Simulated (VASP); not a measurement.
# Pt (Fm-3m) in VASP: relaxation of cell and atoms with PBE

Aim: the relaxation of cell and atoms of Pt with PBE.

Everything below comes from runs of VASP 6.6.1. Logs are shortened: lines on timing, memory, paths and dates and some standing lists are left out, and cuts for length are marked.

**1. The cell of the first run**

Symmetry: Fm-3m, No. 225, cubic system. The conventional cell has a = 3.970 Å, b = 3.970 Å, c = 3.970 Å, α = 90.00°, β = 90.00°, γ = 90.00°. Within 3.7 Å of Pt (site symmetry m-3m) lie 12 Pt at 2.81 Å.

**2. Relaxation of cell and atoms, PBE**

File INCAR:

```
SYSTEM = Pt
  PREC = Accurate
  ENCUT = 500
  EDIFF = 1E-7
  ISMEAR = 0
  SIGMA = 0.1
  LREAL = .FALSE.
  LASPH = .TRUE.
  NELM = 120
  ALGO = Normal
  ISIF = 3
  LWAVE = .FALSE.
  LCHARG = .FALSE.
  GGA = PE
  IBRION = 2
  NSW = 80
  EDIFFG = -0.02
  GGA_COMPAT = .FALSE.
  NELMIN = 4
```

File KPOINTS:

```
regular mesh
0
G
  10 10 10
  0 0 0
```

File POSCAR:

```
Pt
1.0
    0.0000000000      1.9852498410      1.9852498410
    1.9852498410      0.0000000000      1.9852498410
    1.9852498410      1.9852498410      0.0000000000
Pt
1
Direct
    0.0000000000      0.0000000000      0.0000000000
```

Potentials or basis: VASP PAW PBE potentials, release 64 (Pt).

On the command line:

```sh
$ cat potpaw_PBE.64/Pt/POTCAR > POTCAR
$ mpirun -np 1 vasp_std > vasp.out
```

OUTCAR:

```text
SYSTEM = Pt
   PREC = Accurate
   ENCUT = 500
   EDIFF = 1E-7
   ISMEAR = 0
   LREAL = .FALSE.
   LASPH = .TRUE.
   NELM = 120
   ISIF = 3
   GGA = PE
   IBRION = 2
   NSW = 80
   EDIFFG = -0.02
   NELMIN = 4

 ion  position               nearest neighbor table
   1  0.000  0.000  0.000-

  LATTYP: Found a face centered cubic cell.
 ALAT       =     3.9704996820

  Lattice vectors:

 A1 = (   0.0000000000,   1.9852498410,   1.9852498410)
 A2 = (   1.9852498410,   0.0000000000,   1.9852498410)
 A3 = (   1.9852498410,   1.9852498410,   0.0000000000)

Analysis of symmetry for initial positions (statically):
=====================================================================
 Subroutine PRICEL returns:
 Original cell was already a primitive cell.

 Routine SETGRP: Setting up the symmetry group for a
 face centered cubic supercell.

 Subroutine GETGRP returns: Found 48 space group operations
 (whereof 48 operations were pure point group operations)
 out of a pool of 48 trial point group operations.

The static configuration has the point symmetry O_h .

Analysis of symmetry for dynamics (positions and initial velocities):
=====================================================================
 Subroutine PRICEL returns:
 Original cell was already a primitive cell.

 Routine SETGRP: Setting up the symmetry group for a
 face centered cubic supercell.

 Subroutine GETGRP returns: Found 48 space group operations
 (whereof 48 operations were pure point group operations)
 out of a pool of 48 trial point group operations.

The dynamic configuration has the point symmetry O_h .

 Subroutine INISYM returns: Found 48 space group operations
 (whereof 48 operations are pure point group operations),
 and found     1 'primitive' translations

----------------------------------------------------------------------------------------

                                     Primitive cell

  volume of cell :      15.6486

  direct lattice vectors                    reciprocal lattice vectors
     0.000000000  1.985249841  1.985249841    -0.251857469  0.251857469  0.251857469
     1.985249841  0.000000000  1.985249841     0.251857469 -0.251857469  0.251857469
     1.985249841  1.985249841  0.000000000     0.251857469  0.251857469 -0.251857469

  length of vectors
     2.807567250  2.807567250  2.807567250     0.436229932  0.436229932  0.436229932

  position of ions in fractional coordinates (direct lattice)
     0.000000000  0.000000000  0.000000000

  ion indices of the primitive-cell ions
   primitive index   ion index
                 1           1

----------------------------------------------------------------------------------------

 KPOINTS: regular mesh

Automatic generation of k-mesh.
 Grid dimensions read from file:
 generate k-points for:   10   10   10

 Generating k-lattice:

  Cartesian coordinates                     Fractional coordinates (reciprocal lattice)
    -0.025185747  0.025185747  0.025185747     0.100000000  0.000000000  0.000000000
     0.025185747 -0.025185747  0.025185747     0.000000000  0.100000000  0.000000000
     0.025185747  0.025185747 -0.025185747     0.000000000  0.000000000  0.100000000

  Length of vectors
     0.043622993  0.043622993  0.043622993

  Shift w.r.t. Gamma in fractional coordinates (k-lattice)
     0.000000000  0.000000000  0.000000000

 Subroutine IBZKPT returns following result:
 ===========================================

 Found     47 irreducible k-points:

 Following reciprocal coordinates:
            Coordinates               Weight
  0.000000  0.000000  0.000000      1.000000
  0.100000  0.000000  0.000000      8.000000
  0.200000  0.000000  0.000000      8.000000
  0.300000  0.000000  0.000000      8.000000
  0.400000  0.000000  0.000000      8.000000
  0.500000  0.000000  0.000000      4.000000
[... 16 lines left out ...]
  0.300000  0.300000  0.000000      6.000000
  0.400000  0.300000  0.000000     24.000000
 [... further k-points ...]
   k-points           NKPTS =     47   k-points in BZ     NKDIM =     47   number of bands    NBANDS=      9
   number of dos      NEDOS =    301   number of ions     NIONS =      1
   total plane-waves  NPLWV =   8000
   dimension x,y,z NGX =    20 NGY =   20 NGZ =   20
   dimension x,y,z NGXF=    40 NGYF=   40 NGZF=   40
   ions per type =               1
   NGX,Y,Z   is equivalent  to a cutoff of  11.84, 11.84, 11.84 a.u.
   NGXF,Y,Z  is equivalent  to a cutoff of  23.69, 23.69, 23.69 a.u.
 SYSTEM =  Pt
   PREC   = accura    normal or accurate (medium, high low for compatibility)
   ISTART =      0    job   : 0-new  1-cont  2-samecut
   ICHARG =      2    charge: 1-file 2-atom 10-const
   ISPIN  =      1    spin polarized calculation?
   LNONCOLLINEAR =      F non collinear calculations
   LSORBIT =      F    spin-orbit coupling
   LASPH  =      T    aspherical Exc in radial PAW
   ENCUT  =  500.0 eV  36.75 Ry    6.06 a.u.   5.12  5.12  5.12*2*pi/ulx,y,z
   NELM   =    120;   NELMIN=  4; NELMDL= -5     # of ELM steps
   EDIFF  = 0.1E-06   stopping-criterion for ELM
   LREAL  =      F    real-space projection
   EDIFFG = -.2E-01   stopping-criterion for IOM
   NSW    =     80    number of steps for IOM
   IBRION =      2    ionic relax: 0-MD 1-quasi-New 2-CG
   NFREE  =      1    steps in history (QN), initial steepest desc. (CG)
   ISIF   =      3    stress and relaxation
   ISYM   =      2    0-nonsym 1-usesym 2-fastsym
   POTIM  = 0.5000    time-step for ionic-motion
   TEBEG  =    0.0;   TEEND  =   0.0 temperature during run
   PSTRESS=    0.0 pullay stress
   NELECT =      10.0000    total number of electrons
   NUPDOWN=      -1.0000    fix difference up-down
   EMIN   =  10.00;   EMAX   =-10.00  energy-range for DOS
   EFERMI =   0.00;   METHOD = LEGACY
   ISMEAR =     0;   SIGMA  =   0.10  broadening in eV -4-tet -1-fermi 0-gaus
   EFERMI_NEDOS =   21; number of points for ismear=-14 and -15
   IALGO  =     38    algorithm
   IMIX   =      4    mixing-type and parameters
     AMIX     =   0.40;   BMIX     =  1.00
     AMIX_MAG =   1.60;   BMIX_MAG =  1.00
  volume/ion in A,a.u.               =      15.65       105.60
  Fermi-wavevector in a.u.,A,eV,Ry     =   1.410099  2.664701 27.053548  1.988380
  Thomas-Fermi vector in A             =   2.532088
   LORBIT       =      0    0 simple, 1 ext, 2 COOP (PROOUT), +10 PAW based schemes
   GGA     = PE    functional components
   LHFCALC =     F    Hartree Fock is set to
   AEXX    =    0.0000 exact exchange contribution
   IVDW    =     0    specifies the selected vdW correction
   LEPSILON=     F    determine dielectric tensor
   LRPA    =     F    only Hartree local field effects (RPA)
 conjugate gradient relaxation of ions
 non-spin polarized calculation
 Gauss-broadening in eV      SIGMA  =   0.10
  energy-cutoff  :      500.00
  volume of cell :       15.65
 maximum number of plane-waves:       411
   NGX = 11   NGY = 11   NGZ = 11

--------------------------------------- Ionic step        1  -------------------------------------------

 number of electron      10.0000002 magnetization

 Free energy of the ion-electron system (eV)
  ---------------------------------------------------
  ext. energy  EPLUGINS =         0.00000000
  ---------------------------------------------------
  free energy    TOTEN  =        -6.08679186 eV

  energy without entropy =       -6.08000476  energy(sigma->0) =       -6.08339831

------------------------ aborting loop because EDIFF is reached ----------------------------------------

  FORCE on cell =-STRESS in cart. coord.  units (eV):
  Direction    XX          YY          ZZ          XY          YZ          ZX
  --------------------------------------------------------------------------------------
  -------------------------------------------------------------------------------------
  Total       -0.0445107     -0.0445107     -0.0445107      0.0000000      0.0000000      0.0000000
  in kB       -4.5572176     -4.5572176     -4.5572176      0.0000000      0.0000000      0.0000000
  external PRESSURE =      -4.5572176 kB  Pullay stress =       0.0000000 kB
[... 55 lines left out ...]
  energy  without entropy=       -6.0799605620  energy(sigma->0) =       -6.08327135

--------------------------------------- Ionic step        3  -------------------------------------------

 number of electron      10.0000002 magnetization

 Free energy of the ion-electron system (eV)
  ---------------------------------------------------
  ext. energy  EPLUGINS =         0.00000000
  ---------------------------------------------------
  free energy    TOTEN  =        -6.08683530 eV

  energy without entropy =       -6.08009710  energy(sigma->0) =       -6.08346620

 E-fermi :  10.6130     XC(G=0): -13.2809

 val. band max:       10.6002182380   @ k =   0.5000   0.5000   0.0000
 cond. band min:      10.6358240461   @ k =   0.5000   0.0000   0.0000
 fundamental gap:      0.0356058081
 Fermi energy:        10.6130307055

 k-point     1 :       0.0000    0.0000    0.0000
  band No.  band energies     occupation
      1       0.7756      2.00000
      2       7.0268      2.00000
      3       7.0268      2.00000
      4       7.0268      2.00000
      5       9.0587      2.00000
      6       9.0587      2.00000
      7      25.3359      0.00000
      8      30.1022      0.00000
      9      30.1022      0.00000
[... 265 lines left out ...]
 k-point    24 :       0.4000    0.3000    0.0000
  band No.  band energies     occupation
      1       4.3357      2.00000
      2       4.9569      2.00000
      3       8.1438      2.00000
      4       9.3714      2.00000
      5      10.5407      1.69368
      6      10.8443      0.00107
      7      22.3474      0.00000
      8      24.6935      0.00000
      9      25.0556      0.00000

 [... further k-points ...]
[... 5 lines left out ...]
  --------------------------------------------------------------------------------------
  -------------------------------------------------------------------------------------
  Total        0.0026560      0.0026560      0.0026560      0.0000000     -0.0000000     -0.0000000
  in kB        0.2724475      0.2724475      0.2724475      0.0000000     -0.0000000     -0.0000000
  external PRESSURE =       0.2724475 kB  Pullay stress =       0.0000000 kB
[... 16 lines left out ...]
  FREE ENERGIE OF THE ION-ELECTRON SYSTEM (eV)
  ---------------------------------------------------
  free  energy   TOTEN  =        -6.0868353046 eV

  energy  without entropy=       -6.0800971026  energy(sigma->0) =       -6.08346620

 reached required accuracy - stopping structural energy minimisation
```

Wall time 13 s (1 thread of Intel Xeon 8481C, shared host); peak memory 0.14 GiB.

What came out:

```yaml
Free_energy: -6.0868 eV
Relaxed_volume: 15.62 Å³/atom
Relaxed_cell: a = 2.806 Å, b = 2.806 Å, c = 2.806 Å, α = 60.00°, β = 60.00°, γ = 60.00°
Space_group_after_relaxing_to_0.1_Å: Fm-3m (No. 225)
Energy_gained_by_relaxing: 0.0 meV/atom
Ionic_steps: 3
Pressure_after_relaxing: 0.0 GPa
Band_gap_on_the_k_mesh: zero (bands 5 and 6 overlap by 2.08 eV)
```

Final structure:
```
CELL_PARAMETERS angstrom
0.00000 1.98399 1.98399
1.98399 0.00000 1.98399
1.98399 1.98399 0.00000
ATOMIC_POSITIONS crystal
Pt 0.00000 0.00000 0.00000
```

Levels at points of the mesh, in eV from the Fermi level:
| k point | band 1 | band 2 | band 3 | band 4 | band 5 | band 6 | band 7 | band 8 | band 9 |
| --- | --- | --- | --- | --- | --- | --- | --- | --- | --- |
| (0.00, 0.00, 0.00) | -9.84 | -3.59 | -3.59 | -3.59 | -1.55 | -1.55 | 14.72 | 19.49 | 19.49 |
| (0.50, 0.00, 0.00) | -6.97 | -3.65 | -3.65 | -0.34 | 0.02 | 0.02 | 5.57 | 14.28 | 18.73 |
| (0.50, 0.50, 0.00) | -6.71 | -6.27 | -0.01 | 0.45 | 0.45 | 1.84 | 8.50 | 11.27 | 11.27 |

Caveat: spin-orbit coupling is left out, which moves the levels of the heavy elements.

The gap in the log of VASP goes by the Fermi energy; the results here count the filled bands.